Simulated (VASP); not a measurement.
# FeO (P-6m2) in VASP: single point with LDA+U

Aim: the single point of FeO with LDA+U.

Everything below comes from runs of VASP 6.6.1. Logs are shortened: lines on timing, memory, paths and dates and some standing lists are left out, and cuts for length are marked.

**1. The cell of the first run**

It takes space group P-6m2 (No. 187, hexagonal). The conventional cell has a = 2.903 Å, b = 2.903 Å, c = 2.833 Å, α = 90.00°, β = 90.00°, γ = 120.00°. Fe (site symmetry -6m2) has 6 O at 2.19 Å and 8 Fe at 2.83 to 2.90 Å within 3.0 Å. Within 3.0 Å of O (site symmetry -6m2) lie 6 Fe at 2.19 Å and 8 O at 2.83 to 2.90 Å.

**2. Single point, LDA+U**

Input file INCAR:

```
SYSTEM = FeO
PREC = Accurate
ENCUT = 700
EDIFF = 1E-6
ISMEAR = 0
SIGMA = 0.05
LREAL = .FALSE.
LASPH = .TRUE.
NELM = 200
ALGO = Normal
ISIF = 2
LWAVE = .FALSE.
LCHARG = .FALSE.
LMAXMIX = 4
LDAU = .TRUE.
LDAUTYPE = 2
LDAUL = 2 -1
LDAUU = 1 0
LDAUJ = 0 0
LDAUPRINT = 1
NBANDS = 30
GGA_COMPAT = .FALSE.
```

Input file KPOINTS:

```
regular mesh
0
G
  7 7 7
  0 0 0
```

Input file POSCAR:

```
FeO
1.0
    2.9029055100      0.0000000000      0.0000000000
   -2.9029055000      5.0279798400      0.0000000000
    0.0000000000      0.0000000000      2.8330919500
Fe O
2 2
Direct
    0.0000000000      0.0000000000      0.0000000000
    0.0000000000      0.5000000000      0.0000000000
    0.6666666667      0.1666666667      0.5000000000
    0.6666666667      0.6666666667      0.5000000000
```

Potentials or basis: VASP PAW LDA potentials, release 64 (Fe_sv, O).

Run with:

```bash
$ cat potpaw_LDA.64/Fe_sv/POTCAR potpaw_LDA.64/O/POTCAR > POTCAR
$ mpirun -np 1 vasp_std > vasp.out
```

OUTCAR:

```text
SYSTEM = FeO
   PREC = Accurate
   ENCUT = 700
   EDIFF = 1E-6
   ISMEAR = 0
   LREAL = .FALSE.
   LASPH = .TRUE.
   NELM = 200
   ISIF = 2

 ion  position               nearest neighbor table
   1  0.000  0.000  0.000-   3 2.19   3 2.19   3 2.19   3 2.19   4 2.19   4 2.19
   2  0.000  0.500  0.000-   4 2.19   4 2.19   4 2.19   4 2.19   3 2.19   3 2.19
   3  0.667  0.167  0.500-   1 2.19   1 2.19   1 2.19   1 2.19   2 2.19   2 2.19
   4  0.667  0.667  0.500-   2 2.19   2 2.19   2 2.19   2 2.19   1 2.19   1 2.19

  LATTYP: Found a simple orthorhombic cell.
 ALAT       =     2.8330919500
 B/A-ratio  =     1.0246421794
 C/A-ratio  =     1.7747323168

  Lattice vectors:

 A1 = (   0.0000000000,   0.0000000000,   2.8330919500)
 A2 = (   2.9029055100,   0.0000000000,   0.0000000000)
 A3 = (   0.0000000100,   5.0279798400,   0.0000000000)

Analysis of symmetry for initial positions (statically):
=====================================================================
 Subroutine PRICEL returns following result:

  LATTYP: Found a hexagonal cell.
 ALAT       =     2.9029055100
 C/A-ratio  =     0.9759504539

  Lattice vectors:

 A1 = (   2.9029055100,   0.0000000000,   0.0000000000)
 A2 = (  -1.4514527500,   2.5139899200,   0.0000000000)
 A3 = (   0.0000000000,   0.0000000000,   2.8330919500)

   2 primitive cells build up your supercell.

 Routine SETGRP: Setting up the symmetry group for a
 simple orthorhombic supercell.

 Subroutine GETGRP returns: Found  4 space group operations
 (whereof  4 operations were pure point group operations)
 out of a pool of  8 trial point group operations.

The static configuration has the point symmetry C_2v.

Analysis of symmetry for dynamics (positions and initial velocities):
=====================================================================
 Subroutine PRICEL returns following result:

  LATTYP: Found a hexagonal cell.
 ALAT       =     2.9029055100
 C/A-ratio  =     0.9759504539

  Lattice vectors:

 A1 = (   2.9029055100,   0.0000000000,   0.0000000000)
 A2 = (  -1.4514527500,   2.5139899200,   0.0000000000)
 A3 = (   0.0000000000,   0.0000000000,   2.8330919500)

   2 primitive cells build up your supercell.

 Routine SETGRP: Setting up the symmetry group for a
 simple orthorhombic supercell.

 Subroutine GETGRP returns: Found  4 space group operations
 (whereof  4 operations were pure point group operations)
 out of a pool of  8 trial point group operations.

The dynamic configuration has the point symmetry C_2v.

 Subroutine INISYM returns: Found  4 space group operations
 (whereof  4 operations are pure point group operations),
 and found     2 'primitive' translations

----------------------------------------------------------------------------------------

                                     Primitive cell

  volume of cell :      20.6756

  direct lattice vectors                    reciprocal lattice vectors
     2.902905510  0.000000000  0.000000000     0.344482449  0.198887034  0.000000000
    -1.451452750  2.513989920  0.000000000     0.000000000  0.397774069  0.000000000
     0.000000000  0.000000000  2.833091950     0.000000000  0.000000000  0.352971248

  length of vectors
     2.902905510  2.902905511  2.833091950     0.397774069  0.397774069  0.352971248

  position of ions in fractional coordinates (direct lattice)
     0.000000000  0.000000000  0.000000000
     0.666666667  0.333333333  0.500000000

  ion indices of the primitive-cell ions
   primitive index   ion index
                 1           1
                 2           3

----------------------------------------------------------------------------------------

 KPOINTS: regular mesh

Automatic generation of k-mesh.
 Grid dimensions read from file:
 generate k-points for:    7    7    7

 Generating k-lattice:
[... 59 lines left out ...]
   LASPH  =      T    aspherical Exc in radial PAW
   ENCUT  =  700.0 eV  51.45 Ry    7.17 a.u.   6.26 12.52  6.11*2*pi/ulx,y,z
   NELM   =    200;   NELMIN=  2; NELMDL= -5     # of ELM steps
   EDIFF  = 0.1E-05   stopping-criterion for ELM
   LREAL  =      F    real-space projection
   EDIFFG = 0.1E-04   stopping-criterion for IOM
   NSW    =      0    number of steps for IOM
   IBRION =     -1    ionic relax: 0-MD 1-quasi-New 2-CG
   NFREE  =      0    steps in history (QN), initial steepest desc. (CG)
   ISIF   =      2    stress and relaxation
   ISYM   =      2    0-nonsym 1-usesym 2-fastsym
   POTIM  = 0.5000    time-step for ionic-motion
   TEBEG  =    0.0;   TEEND  =   0.0 temperature during run
   PSTRESS=    0.0 pullay stress
   NELECT =      44.0000    total number of electrons
   NUPDOWN=      -1.0000    fix difference up-down
   EMIN   =  10.00;   EMAX   =-10.00  energy-range for DOS
   EFERMI =   0.00;   METHOD = LEGACY
   ISMEAR =     0;   SIGMA  =   0.05  broadening in eV -4-tet -1-fermi 0-gaus
   EFERMI_NEDOS =   21; number of points for ismear=-14 and -15
   IALGO  =     38    algorithm
   IMIX   =      4    mixing-type and parameters
     AMIX     =   0.40;   BMIX     =  1.00
     AMIX_MAG =   1.60;   BMIX_MAG =  1.00
  volume/ion in A,a.u.               =      10.34        69.76
  Fermi-wavevector in a.u.,A,eV,Ry     =   1.671334  3.158364 38.005953  2.793359
  Thomas-Fermi vector in A             =   2.756675
   LORBIT       =      0    0 simple, 1 ext, 2 COOP (PROOUT), +10 PAW based schemes
 LDA+U is selected, type is set to LDAUTYPE =  2
   angular momentum for each species LDAUL =     2   -1
   U (eV)           for each species LDAUU =   1.0  0.0
   J (eV)           for each species LDAUJ =   0.0  0.0
   GGA     = CA    functional components
   LHFCALC =     F    Hartree Fock is set to
   AEXX    =    0.0000 exact exchange contribution
   IVDW    =     0    specifies the selected vdW correction
   LEPSILON=     F    determine dielectric tensor
   LRPA    =     F    only Hartree local field effects (RPA)
 non-spin polarized calculation
 Gauss-broadening in eV      SIGMA  =   0.05
  energy-cutoff  :      700.00
  volume of cell :       41.35
 maximum number of plane-waves:      1755
 NGX is ok and might be reduce to    28
   NGX = 13   NGY = 25   NGZ = 13

atom =   1  type =  1  l = 2

 onsite density matrix

spin component  1

  0.6002 -0.0000 -0.0000  0.0000 -0.0000
 -0.0000  0.4721 -0.0000  0.0000 -0.0000
 -0.0000 -0.0000  0.6662  0.0000 -0.0005
  0.0000  0.0000  0.0000  0.4718  0.0000
 -0.0000 -0.0000 -0.0005  0.0000  0.6013

spin component  2

  0.6002 -0.0000 -0.0000  0.0000 -0.0000
 -0.0000  0.4721 -0.0000  0.0000 -0.0000
 -0.0000 -0.0000  0.6662  0.0000 -0.0005
  0.0000  0.0000  0.0000  0.4718  0.0000
 -0.0000 -0.0000 -0.0005  0.0000  0.6013

 occupancies and eigenvectors

  o =  0.4718  v =  0.0000  0.0000 -0.0000 -1.0000 -0.0000  0.0000  0.0000  0.0000  0.0000  0.0000      0.0000  0.0000  0.0000  0.0000  0.0000  0.0000  0.0000  0.0000  0.0000  0.0000
  o =  0.4718  v =  0.0000  0.0000  0.0000  0.0000  0.0000  0.0000  0.0000 -0.0000 -1.0000 -0.0000      0.0000  0.0000  0.0000  0.0000  0.0000  0.0000  0.0000  0.0000  0.0000  0.0000
  o =  0.4721  v =  0.0000  1.0000  0.0000  0.0000  0.0000  0.0000  0.0000  0.0000  0.0000  0.0000      0.0000  0.0000  0.0000  0.0000  0.0000  0.0000  0.0000  0.0000  0.0000  0.0000
  o =  0.4721  v =  0.0000  0.0000  0.0000  0.0000  0.0000  0.0000  1.0000  0.0000  0.0000  0.0000      0.0000  0.0000  0.0000  0.0000  0.0000  0.0000  0.0000  0.0000  0.0000  0.0000
  o =  0.6002  v =  0.0000  0.0000  0.0000  0.0000  0.0000 -1.0000  0.0000 -0.0000 -0.0000 -0.0000      0.0000  0.0000  0.0000  0.0000  0.0000  0.0000  0.0000  0.0000  0.0000  0.0000
  o =  0.6002  v = -1.0000  0.0000 -0.0000 -0.0000 -0.0000  0.0000  0.0000  0.0000  0.0000  0.0000      0.0000  0.0000  0.0000  0.0000  0.0000  0.0000  0.0000  0.0000  0.0000  0.0000
  o =  0.6013  v =  0.0000  0.0000  0.0000  0.0000  0.0000 -0.0000 -0.0000  0.0078  0.0000  1.0000      0.0000  0.0000  0.0000  0.0000  0.0000  0.0000  0.0000  0.0000  0.0000  0.0000
  o =  0.6013  v = -0.0000 -0.0000  0.0078  0.0000  1.0000  0.0000  0.0000  0.0000  0.0000  0.0000      0.0000  0.0000  0.0000  0.0000  0.0000  0.0000  0.0000  0.0000  0.0000  0.0000
  o =  0.6662  v =  0.0000  0.0000 -1.0000 -0.0000  0.0078  0.0000  0.0000  0.0000  0.0000  0.0000      0.0000  0.0000  0.0000  0.0000  0.0000  0.0000  0.0000  0.0000  0.0000  0.0000
  o =  0.6662  v =  0.0000  0.0000  0.0000  0.0000  0.0000  0.0000  0.0000 -1.0000 -0.0000  0.0078      0.0000  0.0000  0.0000  0.0000  0.0000  0.0000  0.0000  0.0000  0.0000  0.0000

atom =   2  type =  1  l = 2

 onsite density matrix

spin component  1

  0.6002 -0.0000 -0.0000  0.0000 -0.0000
 -0.0000  0.4721 -0.0000  0.0000 -0.0000
 -0.0000 -0.0000  0.6662  0.0000 -0.0005
  0.0000  0.0000  0.0000  0.4718  0.0000
 -0.0000 -0.0000 -0.0005  0.0000  0.6013

spin component  2

  0.6002 -0.0000 -0.0000  0.0000 -0.0000
 -0.0000  0.4721 -0.0000  0.0000 -0.0000
 -0.0000 -0.0000  0.6662  0.0000 -0.0005
  0.0000  0.0000  0.0000  0.4718  0.0000
 -0.0000 -0.0000 -0.0005  0.0000  0.6013

 occupancies and eigenvectors

  o =  0.4718  v =  0.0000  0.0000  0.0000 -1.0000  0.0000  0.0000  0.0000  0.0000  0.0000  0.0000      0.0000  0.0000  0.0000  0.0000  0.0000  0.0000  0.0000  0.0000  0.0000  0.0000
  o =  0.4718  v =  0.0000  0.0000  0.0000  0.0000  0.0000  0.0000  0.0000  0.0000 -1.0000  0.0000      0.0000  0.0000  0.0000  0.0000  0.0000  0.0000  0.0000  0.0000  0.0000  0.0000
  o =  0.4721  v =  0.0000  1.0000  0.0000  0.0000  0.0000  0.0000  0.0000  0.0000  0.0000  0.0000      0.0000  0.0000  0.0000  0.0000  0.0000  0.0000  0.0000  0.0000  0.0000  0.0000
  o =  0.4721  v =  0.0000  0.0000  0.0000  0.0000  0.0000  0.0000  1.0000  0.0000  0.0000  0.0000      0.0000  0.0000  0.0000  0.0000  0.0000  0.0000  0.0000  0.0000  0.0000  0.0000
  o =  0.6002  v =  0.0000  0.0000  0.0000  0.0000  0.0000 -1.0000  0.0000 -0.0000 -0.0000 -0.0000      0.0000  0.0000  0.0000  0.0000  0.0000  0.0000  0.0000  0.0000  0.0000  0.0000
  o =  0.6002  v = -1.0000  0.0000 -0.0000 -0.0000 -0.0000  0.0000  0.0000  0.0000  0.0000  0.0000      0.0000  0.0000  0.0000  0.0000  0.0000  0.0000  0.0000  0.0000  0.0000  0.0000
  o =  0.6013  v =  0.0000  0.0000  0.0000  0.0000  0.0000 -0.0000 -0.0000  0.0078  0.0000  1.0000      0.0000  0.0000  0.0000  0.0000  0.0000  0.0000  0.0000  0.0000  0.0000  0.0000
  o =  0.6013  v = -0.0000 -0.0000  0.0078  0.0000  1.0000  0.0000  0.0000  0.0000  0.0000  0.0000      0.0000  0.0000  0.0000  0.0000  0.0000  0.0000  0.0000  0.0000  0.0000  0.0000
  o =  0.6662  v =  0.0000  0.0000 -1.0000 -0.0000  0.0078  0.0000  0.0000  0.0000  0.0000  0.0000      0.0000  0.0000  0.0000  0.0000  0.0000  0.0000  0.0000  0.0000  0.0000  0.0000
  o =  0.6662  v =  0.0000  0.0000  0.0000  0.0000  0.0000  0.0000  0.0000 -1.0000 -0.0000  0.0078      0.0000  0.0000  0.0000  0.0000  0.0000  0.0000  0.0000  0.0000  0.0000  0.0000

 number of electron      44.0000000 magnetization

 Free energy of the ion-electron system (eV)
  ---------------------------------------------------
  ext. energy  EPLUGINS =         0.00000000
  ---------------------------------------------------
  free energy    TOTEN  =       -27.96209818 eV

  energy without entropy =      -27.94710597  energy(sigma->0) =      -27.95460207

 E-fermi :   8.0160     XC(G=0): -12.9072

 val. band max:        8.0140638231   @ k =  -0.2857   0.2857   0.4286
 cond. band min:       8.0205780571   @ k =   0.1429   0.1429   0.4286
 fundamental gap:      0.0065142340
 Fermi energy:         8.0160323139

 k-point     1 :       0.0000    0.0000    0.0000
  band No.  band energies     occupation
      1     -77.9115      2.00000
      2     -77.9031      2.00000
      3     -44.6028      2.00000
      4     -44.5931      2.00000
      5     -44.5132      2.00000
      6     -44.4504      2.00000
[... 781 lines left out ...]
     29      16.4565      0.00000
     30      17.2650      0.00000

 [... further k-points ...]

------------------------ aborting loop because EDIFF is reached ----------------------------------------

  FORCE on cell =-STRESS in cart. coord.  units (eV):
  Direction    XX          YY          ZZ          XY          YZ          ZX
  --------------------------------------------------------------------------------------
  -------------------------------------------------------------------------------------
  Total      -10.3808833    -10.4735009    -12.9362057     -0.0000000      0.0000000      0.0000000
  in kB     -402.2145654   -405.8030997   -501.2223151     -0.0000008      0.0000000      0.0000000
  external PRESSURE =    -436.4133267 kB  Pullay stress =       0.0000000 kB

 VOLUME and BASIS-vectors are now :
 -----------------------------------------------------------------------------
  energy-cutoff  :      700.00
  volume of cell :       41.35
      direct lattice vectors                 reciprocal lattice vectors
     2.902905510  0.000000000  0.000000000     0.344482449  0.198887034  0.000000000
    -2.902905500  5.027979840  0.000000000     0.000000000  0.198887035  0.000000000
     0.000000000  0.000000000  2.833091950     0.000000000  0.000000000  0.352971248

 POSITION                                       TOTAL-FORCE (eV/Angst)
 -----------------------------------------------------------------------------------
      0.00000      0.00000      0.00000         0.000000      0.009992      0.000000
     -1.45145      2.51399      0.00000         0.000000      0.009992      0.000000
      1.45145      0.83800      1.41655        -0.000000     -0.009992     -0.000000
      0.00000      3.35199      1.41655        -0.000000     -0.009992     -0.000000
 -----------------------------------------------------------------------------------
    total drift:                                0.000018      0.000004     -0.000000

  FREE ENERGIE OF THE ION-ELECTRON SYSTEM (eV)
  ---------------------------------------------------
  free  energy   TOTEN  =       -27.9620981760 eV

  energy  without entropy=      -27.9471059680  energy(sigma->0) =      -27.95460207
```

It took 88 s on 1 thread of Intel Xeon Platinum 8259CL at 2.50GHz (Skylake/Cascade Lake), shared host; peak memory 0.22 GiB.

Results:

| Item | Value |
| --- | --- |
| Free energy | -27.9621 eV |
| Pressure | -43.6 GPa |
| Largest force | 0.010 eV/Å |
| Band gap on the k mesh | zero (bands 22 and 23 overlap by 0.46 eV) |

Forces on the atoms (eV/Å):
```
Fe   0.000  0.010  0.000
Fe   0.000  0.010  0.000
O    0.000 -0.010  0.000
O    0.000 -0.010  0.000
```

Eigenvalues of the final occupation matrices:
| site | spin | trace | eigenvalues |
| --- | --- | --- | --- |
| site 1 d | 1 | 2.81 | 0.47 0.47 0.60 0.60 0.67 |
| site 1 d | 2 | 2.81 | 0.47 0.47 0.60 0.60 0.67 |
| site 2 d | 1 | 2.81 | 0.47 0.47 0.60 0.60 0.67 |
| site 2 d | 2 | 2.81 | 0.47 0.47 0.60 0.60 0.67 |

Caveat: the stress differs along the axes, from -50 to -40 GPa; the run has no spin polarisation; U without spin polarisation on a metal has little footing.
